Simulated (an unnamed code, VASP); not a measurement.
## MgF2: VASP beside the unnamed code

Contents of INCAR:

```
SYSTEM = MgF2
PREC = Accurate
ENCUT = 600
EDIFF = 1E-6
ISMEAR = 0
SIGMA = 0.1
LREAL = .False.
LASPH = .True.
NELM = 120
ALGO = Normal
ISIF = 2
LWAVE = .False.
LCHARG = .False.
GGA = PE
NBANDS = 15
GGA_COMPAT = .False.
```

KPOINTS

```
regular mesh
0
Gamma
  6 6 6
  0 0 0
```

File POSCAR:

```
MgF2
1.0
    4.3201646600      0.0000000000      0.0000000000
   -2.1600823300      3.7413723500      0.0000000000
    0.0000000000      0.0000000000      2.6430234600
Mg F
1 2
Direct
    0.6666666700      0.3333333300      0.5000000000
    0.0000000000      0.0000000000      0.5000000000
    0.3333333300      0.6666666700      0.0000000000
```

Input for the unnamed code:

```yaml
crystal:
  lattice:
    - [4.32016466, 0.0, 0.0]
    - [-2.16008233, 3.74137235, 0.0]
    - [0.0, 0.0, 2.64302346]
  atoms:
    - { symbol: Mg, position: [0.66666667, 0.33333333, 0.5] }
    - { symbol: F, position: [0.0, 0.0, 0.5] }
    - { symbol: F, position: [0.33333333, 0.66666667, 0.0] }
basis:
  ecutwfc: 420
kpoints:
  mp_grid: { grid: [6, 6, 6] }
hamiltonian:
  xc: pbe
scf:
  occupations: { method: gaussian, width: 0.1 }
  lower_state_search: "off"
output:
  forces: true
  stress: true
  eigenvalues: true
```

Change from the starting cell: species swapped into the In2Bi type (P-6m2, No. 187).

Alike in both runs: task single point; functional PBE; k mesh 6 × 6 × 6; occupations gaussian, width 0.1 eV; no spin polarisation.

|  | VASP | unnamed code |
| --- | --- | --- |
| version | VASP 6.6.1 | unnamed code |
| potentials or method | VASP PAW PBE potentials, release 64 (Mg, F), cutoff 600 eV | scalar-relativistic, plane waves, PAW |
| valence electrons in the cell | 16 | 24 |

VASP gave:

```
gap on the k mesh at the Fermi level (eV)                     : none
pressure (GPa)                                                : -15.2
traceless stress, the component that is largest in VASP (GPa) : 41.93
```

Task: Estimate the unnamed code's values.

Result: gap on the k mesh at the Fermi level (eV): none; pressure (GPa): -14.7; traceless stress, the component that is largest in VASP (GPa): 41.94.

A gap of «none» marks a metal or a gap that the smearing closes. VASP's potentials hold 16 valence electrons a cell and the unnamed code's 24, so a difference there can come from the potentials and not from the codes.

The k mesh is coarse, so the values compare programs but aren't converged.

Cost of the runs:

|  | VASP | unnamed code |
| --- | --- | --- |
| wall time | not given | 1.6 s |
| run on | 1 core | 1 thread |
| processor | Intel Xeon 8259CL | Intel Xeon Platinum 8375C (Ice Lake) |
| launch command | `mpirun -np 1 vasp_std > vasp.out` | `dft run input.yaml --threads 1 --pin off --max-ram 2048MiB --backend cpu --events-out ev --progress --plain --runs-dir out` |

Each run was timed once on a host shared with other jobs, which can slow it. A time includes anything else that the run computed. The unnamed code was a development build. These times show the scale of the cost.
